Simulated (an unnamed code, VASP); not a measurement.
## One calculation of NbTe, two programs

The input INCAR:

```
SYSTEM = NbTe
PREC     = Accurate       ! precision mode
ENCUT    = 520            ! plane-wave cutoff, eV
EDIFF    = 1E-7           ! SCF threshold, eV
ISMEAR   = -1             ! smearing method
SIGMA    = 0.05           ! smearing width, eV
LREAL    = .False.        ! projectors in reciprocal space
LASPH    = .True.         ! aspherical terms in the spheres
NELM     = 100            ! most SCF steps
ALGO     = Normal         ! electronic algorithm
ISIF     = 2              ! what is computed and relaxed
LWAVE    = .False.        ! write WAVECAR
LCHARG   = .False.        ! write CHGCAR
GGA      = PE             ! functional
NBANDS   = 16             ! bands
```

KPOINTS

```
regular mesh
0
Gamma
  6 6 5
  0 0 0
```

File POSCAR:

```
NbTe
1.0
    3.7029700000      0.0000000000      0.0000000000
   -1.8514900000      3.2068700000      0.0000000000
    0.0000000000      0.0000000000      3.6942100000
Nb Te
1 1
Direct
    0.0207000000      0.0233400000      0.5054400000
    0.7029346510      0.3367192886      0.9915500000
```

Input for the unnamed code:

```yaml
crystal:
  lattice:
    - [3.70297, 0.0, 0.0]
    - [-1.85149, 3.20687, 0.0]
    - [0.0, 0.0, 3.69421]
  atoms:
    - { symbol: Nb, position: [0.0207, 0.02334, 0.50544] }
    - { symbol: Te, position: [0.7029346510473701, 0.3367192886209918, 0.99155] }
basis:
  ecutwfc: 540.0
  xc_grid: 2
kpoints:
  mp_grid:
    grid: [6, 6, 5]
hamiltonian:
  xc: pbe
scf:
  convergence:
    dr2_threshold: 1.0e-09
  occupations:
    method: fermi_dirac
    width: 0.05
output:
  forces: true
  stress: true
```

Alike in both runs: task single point; functional PBE; k mesh 6 × 6 × 5; occupations fermi-dirac, width 0.05 eV; no spin polarisation.

|  | VASP | unnamed code |
| --- | --- | --- |
| version | VASP 6.6.1 | unnamed code |
| potentials or method | VASP PAW PBE potentials, release 64 (Nb_sv, Te), cutoff 520 eV | plane waves, PAW |
| valence electrons in the cell | 19 | 29 |

The unnamed code gave:

```
pressure (GPa)                                                : 0.3
traceless stress, the component that is largest in VASP (GPa) : -2.29
rms of the force components (eV/Å)                            : 0.740
```

**Question.** Estimate VASP's values.

**Answer.** Pressure (GPa): 0.0; traceless stress, the component that is largest in VASP (GPa): -2.27; rms of the force components (eV/Å): 0.737.

Atom by atom the forces differ by 0.003 eV/Å (rms over components). VASP's potentials hold 19 valence electrons a cell and the unnamed code's 29, so a difference there can come from the potentials and not from the codes. The unnamed code's warnings: stress scf threshold loose.

Neither program's run includes spin-orbit coupling.
